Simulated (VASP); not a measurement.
**Ru7Rh5Au4: single point with PBE**

Ru7Rh5Au4:

```
Ru Rh Au
1.0
    -3.88590    3.91159   -3.90709
     3.89095    3.89102    3.88147
     3.91152   -3.88597   -3.90709
Ru Rh Au
7 5 4
Direct
  0.98785 0.49069 0.47531
  0.75031 0.00010 0.25239
  0.52398 0.27069 0.26577
  0.73688 0.72948 0.47868
  0.98855 0.73714 0.25511
  0.74750 0.26303 0.01409
  0.52732 0.50946 0.01480
  0.50503 0.00009 0.49761
  0.73526 0.49163 0.74325
  0.25287 0.25504 0.49883
  0.50382 0.74513 0.74978
  0.25943 0.50855 0.26741
  0.25555 0.00007 0.74706
  0.99863 0.25133 0.74927
  0.99806 0.00009 0.00461
  0.25342 0.74886 0.00403
```

```
Program                : VASP 6.6.1
Task                   : single point
Functional             : PBE
Potentials or basis    : VASP PAW PBE potentials, release 64 (Ru_pv, Rh_pv, Au)
Cutoff                 : 520 eV
k mesh                 : 3 × 3 × 3
Occupations            : gaussian, width 0.1 eV
Spin                   : no spin polarisation
Dipole correction      : no
Further INCAR settings : LREAL = Auto; ALGO = Fast; EDIFF = 1e-06; NBANDS = 122; ISYM = 0
```

* Pressure: -0.1 GPa
* Largest force: 0.022 eV/Å
* Band gap on the k mesh: zero (an odd number of electrons rules out a gap without spin polarisation)

Forces on the atoms (eV/Å):
```
Ru   0.002  0.001 -0.016
Ru   0.009 -0.011  0.000
Ru  -0.004 -0.010  0.001
Ru   0.009  0.005  0.000
Ru   0.001  0.019 -0.009
Ru  -0.021  0.001  0.008
Ru   0.000 -0.001  0.017
Rh  -0.001  0.001 -0.001
Rh   0.001 -0.002 -0.003
Rh  -0.001 -0.005  0.001
Rh   0.006  0.002 -0.002
Rh   0.001 -0.002  0.005
Au   0.002 -0.002 -0.001
Au   0.000  0.003 -0.003
Au  -0.002  0.002  0.000
Au  -0.002 -0.001  0.003
```

Levels at points of the mesh, in eV from the Fermi level:
```
           k point  band 106  band 107  band 108  band 109  band 110  band 111
(0.00, 0.00, 0.00)     -0.61     -0.58     -0.50      0.42      0.46      0.71
```

Run time: 30 min on 1 thread of Intel(R) Xeon(R) Platinum 8259CL CPU @ 2.50GHz (Skylake/Cascade Lake), on a shared host, peak memory 0.51 GiB.

Caveat: the k points lie up to 0.38 Å⁻¹ apart, too coarse for converged energies and pressures of a metal; spin-orbit coupling is left out, which moves the levels of the heavy elements.
